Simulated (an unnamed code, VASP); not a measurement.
Two plane-wave programs on TePtSe

POSCAR

```
TePtSe
1.0
    3.8852814697      0.0000000000      0.0000000000
   -1.9426407348      3.3647524536      0.0000000000
    0.0000000000      0.0000000000     30.7783045984
Pt Se Te
1 1 1
Direct
    0.3333333333      0.6666666667      0.2911108070
    0.6666666667      0.3333333333      0.3384627802
    0.6666666667      0.3333333333      0.2476677149
```

INCAR.step1

```
SYSTEM = TePtSe
PREC = Accurate
ENCUT = 520
EDIFF = 1E-5
ISMEAR = -1
SIGMA = 0.02
LREAL = .FALSE.
LASPH = .TRUE.
NELM = 60
ALGO = Normal
ISIF = 2
LWAVE = .TRUE.
LCHARG = .FALSE.
LDIPOL = .TRUE.
IDIPOL = 3
DIPOL = 0.5 0.5 0.292
NBANDS = 18
GGA = PE
```

File INCAR.step2:

```
SYSTEM = TePtSe
PREC = Accurate
ENCUT = 520
EDIFF = 1E-6
ISMEAR = -1
SIGMA = 0.02
LREAL = .FALSE.
LASPH = .TRUE.
NELM = 60
ALGO = Normal
ISIF = 2
LWAVE = .FALSE.
LCHARG = .FALSE.
LDIPOL = .TRUE.
IDIPOL = 3
DIPOL = 0.5 0.5 0.292
GGA = PE
LHFCALC = .TRUE.
HFSCREEN = 0.2079
PRECFOCK = Normal
NBANDS = 18
ISTART = 1
```

Contents of KPOINTS:

```
regular mesh
0
G
  6 6 1
  0 0 0
```

Input for the unnamed code:

```yaml
crystal:
  lattice:
    - [3.8852814697, 0.0, 0.0]
    - [-1.9426407348, 3.3647524536, 0.0]
    - [0.0, 0.0, 30.7783045984]
  atoms:
    - { symbol: Pt, position: [0.3333333333, 0.6666666667, 0.291110807] }
    - { symbol: Se, position: [0.6666666667, 0.3333333333, 0.3384627802] }
    - { symbol: Te, position: [0.6666666667, 0.3333333333, 0.2476677149] }
  periodic: [true, true, false]
kpoints:
  mp_grid: { grid: [6, 6, 1] }
  band_path:
    path:
      - [0.0, 0.0, 0.0]
      - [0.5, 0.0, 0.0]
      - [0.3333333333, 0.3333333333, 0.0]
      - [0.1333333333, 0.1333333333, 0.0]
      - [0.15, 0.0, 0.0]
    npoints: 1
hamiltonian:
  xc: hse06
scf:
  occupations: { method: fermi_dirac, width: 0.02 }
  n_extra_bands: 4
output:
  forces: true
  stress: true
  eigenvalues: true
```

Alike in both runs: task single point; functional HSE06; k mesh 6 × 6 × 1; occupations fermi-dirac, width 0.02 eV; no spin polarisation.

|  | VASP | unnamed code |
| --- | --- | --- |
| version | VASP 6.6.1 | unnamed code |
| potentials or method | VASP PAW PBE potentials, release 64 (Pt, Se, Te) | plane waves, PAW |
| plane-wave cutoff (eV) | 520 | 420 |
| valence electrons in the cell | 22 | 50 |

|  | VASP | unnamed code | unnamed code less VASP |
| --- | --- | --- | --- |
| rms of the force components (eV/Å) | 0.180 | 0.161 | -0.0194 |

Atom by atom the forces differ by 0.030 eV/Å (rms over components). The functional is the same, so the differences come from potentials, cutoffs and numerics. VASP's potentials hold 22 valence electrons a cell and the unnamed code's 50, so a difference there can come from the potentials and not from the codes. The unnamed code's warnings: stress exchange threshold loose, stress scf threshold loose.

Spin-orbit coupling is off throughout.
